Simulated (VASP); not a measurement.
# KF (Fm-3m) in VASP: single point with PBEsol

Aim: the single point of KF with PBEsol.

All numbers are computed with VASP 6.6.1; they aren't measurements. Logs are shortened: lines on timing, memory, paths and dates and some standing lists are left out, and cuts for length are marked.

### 1 The cell of the first run

The structure is cubic, space group Fm-3m (No. 225). The conventional cell has a = 5.846 Å, b = 5.846 Å, c = 5.846 Å, α = 90.00°, β = 90.00°, γ = 90.00°. K (site symmetry m-3m) has 6 F at 2.92 Å within 3.8 Å. F (site symmetry m-3m) has 6 K at 2.92 Å within 3.8 Å.

### 2 Single point, PBEsol

File INCAR:

```
SYSTEM = KF
PREC = Accurate
ENCUT = 600
EDIFF = 1E-6
ISMEAR = 0
SIGMA = 0.1
LREAL = .FALSE.
LASPH = .TRUE.
NELM = 120
ALGO = Normal
ISIF = 2
LWAVE = .FALSE.
LCHARG = .FALSE.
GGA = PS
NBANDS = 15
GGA_COMPAT = .FALSE.
```

File KPOINTS:

```
Automatic mesh
0
G
  6 6 6
  0 0 0
```

File POSCAR:

```
KF
1.0
    0.0000000000      2.9229769595      2.9229769595
    2.9229769595      0.0000000000      2.9229769595
    2.9229769595      2.9229769595      0.0000000000
K F
1 1
Direct
    0.0000000000      0.0000000000      0.0000000000
    0.5000000000      0.5000000000      0.5000000000
```

Potentials or basis: VASP PAW PBE potentials, release 64 (K_sv, F).

The run is started by

```console
$ cat potpaw_PBE.64/K_sv/POTCAR potpaw_PBE.64/F/POTCAR > POTCAR
$ mpirun -np 1 vasp_std > vasp.out
```

OUTCAR:

```text
SYSTEM = KF
   PREC = Accurate
   ENCUT = 600
   EDIFF = 1E-6
   ISMEAR = 0
   LREAL = .FALSE.
   LASPH = .TRUE.
   NELM = 120
   ISIF = 2
   GGA = PS

 ion  position               nearest neighbor table
   1  0.000  0.000  0.000-
   2  0.500  0.500  0.500-

  LATTYP: Found a face centered cubic cell.
 ALAT       =     5.8459539190

  Lattice vectors:

 A1 = (   0.0000000000,   2.9229769595,   2.9229769595)
 A2 = (   2.9229769595,   0.0000000000,   2.9229769595)
 A3 = (   2.9229769595,   2.9229769595,   0.0000000000)

Analysis of symmetry for initial positions (statically):
=====================================================================
 Subroutine PRICEL returns:
 Original cell was already a primitive cell.

 Routine SETGRP: Setting up the symmetry group for a
 face centered cubic supercell.

 Subroutine GETGRP returns: Found 48 space group operations
 (whereof 48 operations were pure point group operations)
 out of a pool of 48 trial point group operations.

The static configuration has the point symmetry O_h .

Analysis of symmetry for dynamics (positions and initial velocities):
=====================================================================
 Subroutine PRICEL returns:
 Original cell was already a primitive cell.

 Routine SETGRP: Setting up the symmetry group for a
 face centered cubic supercell.

 Subroutine GETGRP returns: Found 48 space group operations
 (whereof 48 operations were pure point group operations)
 out of a pool of 48 trial point group operations.

The dynamic configuration has the point symmetry O_h .

 Subroutine INISYM returns: Found 48 space group operations
 (whereof 48 operations are pure point group operations),
 and found     1 'primitive' translations

----------------------------------------------------------------------------------------

                                     Primitive cell

  volume of cell :      49.9466

  direct lattice vectors                    reciprocal lattice vectors
     0.000000000  2.922976960  2.922976960    -0.171058481  0.171058481  0.171058481
     2.922976960  0.000000000  2.922976960     0.171058481 -0.171058481  0.171058481
     2.922976960  2.922976960  0.000000000     0.171058481  0.171058481 -0.171058481

  length of vectors
     4.133713659  4.133713659  4.133713659     0.296281981  0.296281981  0.296281981

  position of ions in fractional coordinates (direct lattice)
     0.000000000  0.000000000  0.000000000
     0.500000000  0.500000000  0.500000000

  ion indices of the primitive-cell ions
   primitive index   ion index
                 1           1
                 2           2

----------------------------------------------------------------------------------------

 KPOINTS: Automatic mesh

Automatic generation of k-mesh.
 Grid dimensions read from file:
 generate k-points for:    6    6    6

 Generating k-lattice:

  Cartesian coordinates                     Fractional coordinates (reciprocal lattice)
    -0.028509747  0.028509747  0.028509747     0.166666667  0.000000000  0.000000000
     0.028509747 -0.028509747  0.028509747     0.000000000  0.166666667  0.000000000
     0.028509747  0.028509747 -0.028509747     0.000000000  0.000000000  0.166666667

  Length of vectors
     0.049380330  0.049380330  0.049380330

  Shift w.r.t. Gamma in fractional coordinates (k-lattice)
     0.000000000  0.000000000  0.000000000

 Subroutine IBZKPT returns following result:
 ===========================================

 Found     16 irreducible k-points:

 Following reciprocal coordinates:
            Coordinates               Weight
  0.000000  0.000000  0.000000      1.000000
  0.166667  0.000000  0.000000      8.000000
  0.333333  0.000000  0.000000      8.000000
  0.500000  0.000000  0.000000      4.000000
  0.166667  0.166667  0.000000      6.000000
  0.333333  0.166667  0.000000     24.000000
[... 8 lines left out ...]
 -0.333333  0.333333  0.166667     24.000000
 -0.333333  0.500000  0.166667     12.000000
   k-points           NKPTS =     16   k-points in BZ     NKDIM =     16   number of bands    NBANDS=     15
   number of dos      NEDOS =    301   number of ions     NIONS =      2
   total plane-waves  NPLWV =  46656
   dimension x,y,z NGX =    36 NGY =   36 NGZ =   36
   dimension x,y,z NGXF=    72 NGYF=   72 NGZF=   72
   ions per type =               1   1
   NGX,Y,Z   is equivalent  to a cutoff of  14.48, 14.48, 14.48 a.u.
   NGXF,Y,Z  is equivalent  to a cutoff of  28.96, 28.96, 28.96 a.u.
 SYSTEM =  KF
   PREC   = accura    normal or accurate (medium, high low for compatibility)
   ISTART =      0    job   : 0-new  1-cont  2-samecut
   ICHARG =      2    charge: 1-file 2-atom 10-const
   ISPIN  =      1    spin polarized calculation?
   LNONCOLLINEAR =      F non collinear calculations
   LSORBIT =      F    spin-orbit coupling
   LASPH  =      T    aspherical Exc in radial PAW
   ENCUT  =  600.0 eV  44.10 Ry    6.64 a.u.   8.26  8.26  8.26*2*pi/ulx,y,z
   NELM   =    120;   NELMIN=  2; NELMDL= -5     # of ELM steps
   EDIFF  = 0.1E-05   stopping-criterion for ELM
   LREAL  =      F    real-space projection
   EDIFFG = 0.1E-04   stopping-criterion for IOM
   NSW    =      0    number of steps for IOM
   IBRION =     -1    ionic relax: 0-MD 1-quasi-New 2-CG
   NFREE  =      0    steps in history (QN), initial steepest desc. (CG)
   ISIF   =      2    stress and relaxation
   ISYM   =      2    0-nonsym 1-usesym 2-fastsym
   POTIM  = 0.5000    time-step for ionic-motion
   TEBEG  =    0.0;   TEEND  =   0.0 temperature during run
   PSTRESS=    0.0 pullay stress
   NELECT =      16.0000    total number of electrons
   NUPDOWN=      -1.0000    fix difference up-down
   EMIN   =  10.00;   EMAX   =-10.00  energy-range for DOS
   EFERMI =   0.00;   METHOD = LEGACY
   ISMEAR =     0;   SIGMA  =   0.10  broadening in eV -4-tet -1-fermi 0-gaus
   EFERMI_NEDOS =   21; number of points for ismear=-14 and -15
   IALGO  =     38    algorithm
   IMIX   =      4    mixing-type and parameters
     AMIX     =   0.40;   BMIX     =  1.00
     AMIX_MAG =   1.60;   BMIX_MAG =  1.00
  volume/ion in A,a.u.               =      24.97       168.53
  Fermi-wavevector in a.u.,A,eV,Ry     =   1.120158  2.116792 17.071976  1.254755
  Thomas-Fermi vector in A             =   2.256803
   LORBIT       =      0    0 simple, 1 ext, 2 COOP (PROOUT), +10 PAW based schemes
   GGA     = PS    functional components
   LHFCALC =     F    Hartree Fock is set to
   AEXX    =    0.0000 exact exchange contribution
   IVDW    =     0    specifies the selected vdW correction
   LEPSILON=     F    determine dielectric tensor
   LRPA    =     F    only Hartree local field effects (RPA)
 non-spin polarized calculation
 Gauss-broadening in eV      SIGMA  =   0.10
  energy-cutoff  :      600.00
  volume of cell :       49.95
 maximum number of plane-waves:      1687
 NGX is ok and might be reduce to    36
   NGX = 17   NGY = 17   NGZ = 17

 number of electron      16.0000004 magnetization

 Free energy of the ion-electron system (eV)
  ---------------------------------------------------
  ext. energy  EPLUGINS =         0.00000000
  ---------------------------------------------------
  free energy    TOTEN  =        -8.28632039 eV

  energy without entropy =       -8.28632039  energy(sigma->0) =       -8.28632039

 E-fermi :  -2.9683     XC(G=0):  -7.3768

 val. band max:       -3.4251247442   @ k =   0.0000   0.0000   0.0000
 cond. band min:       1.4729613099   @ k =   0.0000   0.0000   0.0000
 fundamental gap:      4.8980860541
 Fermi energy:        -2.9682976719

 k-point     1 :       0.0000    0.0000    0.0000
  band No.  band energies     occupation
      1     -30.2547      2.00000
      2     -21.8240      2.00000
      3     -13.6906      2.00000
      4     -13.6906      2.00000
      5     -13.6906      2.00000
      6      -3.4251      2.00000
      7      -3.4251      2.00000
      8      -3.4251      2.00000
      9       1.4730      0.00000
     10       6.4315      0.00000
     11       6.4315      0.00000
     12       6.4315      0.00000
     13       7.7654      0.00000
     14       7.7654      0.00000
     15      11.6153      0.00000

 k-point     2 :       0.1667    0.0000    0.0000
  band No.  band energies     occupation
      1     -30.2481      2.00000
      2     -21.8278      2.00000
      3     -13.7276      2.00000
      4     -13.6960      2.00000
      5     -13.6960      2.00000
      6      -3.5854      2.00000
      7      -3.4726      2.00000
      8      -3.4726      2.00000
      9       2.0649      0.00000
     10       6.0419      0.00000
     11       6.7026      0.00000
     12       6.7026      0.00000
     13       7.9134      0.00000
     14       7.9134      0.00000
     15      12.5351      0.00000

 k-point     3 :       0.3333    0.0000    0.0000
  band No.  band energies     occupation
      1     -30.2349      2.00000
      2     -21.8353      2.00000
      3     -13.8008      2.00000
      4     -13.7068      2.00000
      5     -13.7068      2.00000
      6      -3.8551      2.00000
      7      -3.5658      2.00000
      8      -3.5658      2.00000
      9       3.4542      0.00000
     10       5.5403      0.00000
     11       7.1978      0.00000
     12       7.1978      0.00000
     13       8.5075      0.00000
     14       8.5075      0.00000
     15      11.3975      0.00000

 k-point     4 :       0.5000    0.0000    0.0000
  band No.  band energies     occupation
      1     -30.2282      2.00000
      2     -21.8392      2.00000
      3     -13.8371      2.00000
      4     -13.7121      2.00000
      5     -13.7121      2.00000
      6      -3.9727      2.00000
      7      -3.6116      2.00000
      8      -3.6116      2.00000
      9       4.4627      0.00000
     10       5.2902      0.00000
     11       7.3782      0.00000
     12       7.3782      0.00000
     13       9.1992      0.00000
     14       9.1992      0.00000
     15      10.0262      0.00000
[... 163 lines left out ...]
 k-point    14 :       0.5000    0.3333    0.1667
  band No.  band energies     occupation
      1     -30.2269      2.00000
      2     -21.8276      2.00000
      3     -13.8269      2.00000
      4     -13.7899      2.00000
      5     -13.7314      2.00000
      6      -3.7928      2.00000
      7      -3.5892      2.00000
      8      -3.5444      2.00000
      9       4.3367      0.00000
     10       5.1079      0.00000
     11       6.9178      0.00000
     12       8.1377      0.00000
     13       8.2558      0.00000
     14       9.2583      0.00000
     15      10.0333      0.00000

 k-point    15 :      -0.3333    0.3333    0.1667
  band No.  band energies     occupation
      1     -30.2227      2.00000
      2     -21.8265      2.00000
      3     -13.8462      2.00000
      4     -13.8173      2.00000
      5     -13.7363      2.00000
      6      -3.7639      2.00000
      7      -3.6132      2.00000
      8      -3.5978      2.00000
      9       5.0427      0.00000
     10       5.2766      0.00000
     11       6.5686      0.00000
     12       8.1603      0.00000
     13       8.5415      0.00000
     14       9.2824      0.00000
     15       9.8434      0.00000

 k-point    16 :      -0.3333    0.5000    0.1667
  band No.  band energies     occupation
      1     -30.2209      2.00000
      2     -21.8204      2.00000
      3     -13.8873      2.00000
      4     -13.8157      2.00000
      5     -13.7514      2.00000
      6      -3.6550      2.00000
      7      -3.6339      2.00000
      8      -3.5645      2.00000
      9       4.8367      0.00000
     10       5.7924      0.00000
     11       6.0114      0.00000
     12       8.2313      0.00000
     13       9.1973      0.00000
     14       9.2218      0.00000
     15       9.7505      0.00000

------------------------ aborting loop because EDIFF is reached ----------------------------------------

  FORCE on cell =-STRESS in cart. coord.  units (eV):
  Direction    XX          YY          ZZ          XY          YZ          ZX
  --------------------------------------------------------------------------------------
  -------------------------------------------------------------------------------------
  Total       -1.5044309     -1.5044309     -1.5044309      0.0000000      0.0000000      0.0000000
  in kB      -48.2588140    -48.2588140    -48.2588140      0.0000000      0.0000000      0.0000000
  external PRESSURE =     -48.2588140 kB  Pullay stress =       0.0000000 kB

 VOLUME and BASIS-vectors are now :
 -----------------------------------------------------------------------------
  energy-cutoff  :      600.00
  volume of cell :       49.95
      direct lattice vectors                 reciprocal lattice vectors
     0.000000000  2.922976960  2.922976960    -0.171058481  0.171058481  0.171058481
     2.922976960  0.000000000  2.922976960     0.171058481 -0.171058481  0.171058481
     2.922976960  2.922976960  0.000000000     0.171058481  0.171058481 -0.171058481

 POSITION                                       TOTAL-FORCE (eV/Angst)
 -----------------------------------------------------------------------------------
      0.00000      0.00000      0.00000         0.000000      0.000000      0.000000
      2.92298      2.92298      2.92298        -0.000000     -0.000000      0.000000
 -----------------------------------------------------------------------------------
    total drift:                                0.000000      0.000000      0.000000

  FREE ENERGIE OF THE ION-ELECTRON SYSTEM (eV)
  ---------------------------------------------------
  free  energy   TOTEN  =        -8.2863203914 eV

  energy  without entropy=       -8.2863203914  energy(sigma->0) =       -8.28632039
```

It took 25 s on 1 thread of Intel Xeon 8259CL, shared host; peak memory 0.2 GiB.

What came out:

```yaml
Free_energy: -8.2863 eV
Pressure: -4.8 GPa
Band_gap_on_the_k_mesh: 4.90 eV
```

Caveat: the cell stands under tension; the PAW data sets were made with another functional, which shifts forces and pressure a little.
